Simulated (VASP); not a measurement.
Crystal: Al3Cu.

```xyz
4
Lattice="2.7626 -3.9070 0.0000 2.7626 3.9070 0.0000 0.0000 0.0000 2.7626" Properties=species:S:1:pos:R:3 pbc="T T T"
Al    1.3813    1.9535    1.3813
Al    1.3813   -1.9535    1.3813
Al    2.7626    0.0000    0.0000
Cu    0.0000    0.0000    0.0000
```

| Item | Value |
| --- | --- |
| Program | VASP 6.6.1 |
| Task | relaxation of cell and atoms |
| Functional | PBE |
| Potentials or basis | VASP PAW PBE potentials, release 64 (Al, Cu) |
| Cutoff | 600 eV |
| k mesh | 10 × 10 × 16 |
| Occupations | gaussian, width 0.1 eV |
| Spin | no spin polarisation |

At the start: pressure 1.5 GPa; volume 14.91 Å³/atom.

Question: Where does the relaxation end?

Answer: Over 5 steps the energy falls by 2.6 meV/atom and the volume is 15.14 Å³/atom (+1.6 %); space group Cmmm (No. 65, to 0.1 Å) before and after.

The path:
```
step  energy change (eV)  largest force (eV/Å)  pressure (GPa)  volume (Å³)
   1              0.0000                0.0000            1.50        59.64
   2             -0.0071                0.0000           -0.46        60.85
   3             -0.0071                0.0000           -0.34        60.78
   4             -0.0091                0.0000           -0.19        60.68
   5             -0.0103                0.0000            0.01        60.56
```

Final structure:
```xyz
4
Lattice="2.7523 -3.9002 0.0000 2.7523 3.9002 0.0000 0.0000 0.0000 2.8209" Properties=species:S:1:pos:R:3 pbc="T T T"
Al    1.3762    1.9501    1.4104
Al    4.1284    1.9501    1.4104
Al    2.7523    0.0000    0.0000
Cu    0.0000    0.0000    0.0000
```

Time and hardware: the PBE cell relaxation behind this (4 atoms in its input) took 8.6 min of wall time on one MPI rank of virtual AMD Turin. The command was `mpirun -np 1 vasp_std > vasp.out`. The host was shared with other jobs, which can slow a run.
